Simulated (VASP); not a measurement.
A run of VASP 6.6.1 is set up as follows.

File INCAR:

```
PREC = Accurate ; ENCUT = 500
EDIFF = 1E-7 ; ISMEAR = -1
SIGMA = 0.1 ; LREAL = False
LASPH = True ; NELM = 120
ALGO = Normal ; ISIF = 3
LWAVE = False ; LCHARG = False
IBRION = 2 ; NSW = 80
EDIFFG = -0.005 ; PSTRESS = 50.0
GGA_COMPAT = False ; NELMIN = 4
```

Contents of KPOINTS:

```
regular mesh
0
Gamma
  12 12 12
```

The input POSCAR:

```
Sn
1.0
   -1.8946500000      1.8946500000      1.8946500000
    1.8946500000     -1.8946500000      1.8946500000
    1.8946500000      1.8946500000     -1.8946500000
Sn
1
Direct
    0.0000000000      0.0000000000      0.0000000000
```

Potentials or basis: VASP PAW LDA potentials, release 64 (Sn_d).

Run with:

```sh
$ cat potpaw_LDA.64/Sn_d/POTCAR > POTCAR
$ mpirun -np 1 vasp_std > vasp.out
```

Task: Estimate the band gap on the k mesh.

Result: Zero (bands 7 and 8 overlap by 12.10 eV).

Task: Estimate the space group after relaxing (to 0.1 Å).

Result: Im-3m (No. 229).

Task: What does it give for the relaxed cell?

Result: a = 3.133 Å, b = 3.133 Å, c = 3.133 Å, α = 109.47°, β = 109.47°, γ = 109.47°.

Task: What does it give for the relaxed volume?

Result: 23.67 Å³/atom.

Final structure:
```
Sn
1.0
    -1.80874    1.80874    1.80874
     1.80874   -1.80874    1.80874
     1.80874    1.80874   -1.80874
Sn
1
Direct
  0.00000 0.00000 0.00000
```

Caveat: the cell is relaxed towards a set pressure, so the run minimises the enthalpy, not the energy; spin-orbit coupling is left out, which moves the levels of the heavy elements.

The LDA cell relaxation behind this needed 49 s (wall time) on one MPI rank of Intel Xeon 8481C. The host was shared, so the time is rough.
